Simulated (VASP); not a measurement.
Input of a VASP 6.6.1 run:

INCAR

```
PREC = Accurate
ENCUT = 520
EDIFF = 1E-6
ISMEAR = 0
SIGMA = 0.01
LREAL = False
LASPH = True
NELM = 80
ALGO = Normal
ISIF = 2
LWAVE = False
LCHARG = False
GGA = PE
NBANDS = 31
```

Contents of KPOINTS:

```
Automatic mesh
0
Gamma
  8 8 8
```

The input POSCAR:

```
MgCd2Te3
1.0
   -2.3301121538      2.3301121538      9.8447611321
    2.3301121538     -2.3301121538      9.8447611321
    2.3301121538      2.3301121538     -9.8447611321
Mg Cd Te
1 2 3
Direct
    0.0000000000      0.0000000000      0.0000000000
    0.3344178161      0.3344178161      0.0000000000
    0.6655821839      0.6655821839      0.0000000000
    0.9192202886      0.4192202886      0.5000000000
    0.5807797114      0.0807797114      0.5000000000
    0.2500000000      0.7500000000      0.5000000000
```

Potentials or basis: VASP PAW PBE potentials, release 64 (Mg, Cd, Te).

Run with:

```bash
$ cat potpaw_PBE.64/Mg/POTCAR potpaw_PBE.64/Cd/POTCAR potpaw_PBE.64/Te/POTCAR > POTCAR
$ mpirun -np 1 vasp_std > vasp.out
```

Q: What does it give for the band gap on the k mesh?

A: 1.10 eV.

Q: Estimate the pressure.

A: 0.1 GPa.

Forces in eV/Å, atoms in the order of the input:
```
Mg   0.000  0.000  0.000
Cd   0.000  0.000  0.000
Cd   0.000  0.000  0.000
Te   0.000  0.000  0.016
Te   0.000  0.000 -0.016
Te   0.000  0.000  0.000
```

Caveat: spin-orbit coupling is left out, which moves the levels of the heavy elements. A k mesh can miss the band edges.

The PBE single point behind this (6 atoms in its input) took 36 min on one MPI rank of Intel Xeon Platinum 8488C (Sapphire Rapids). The host was shared with other jobs.
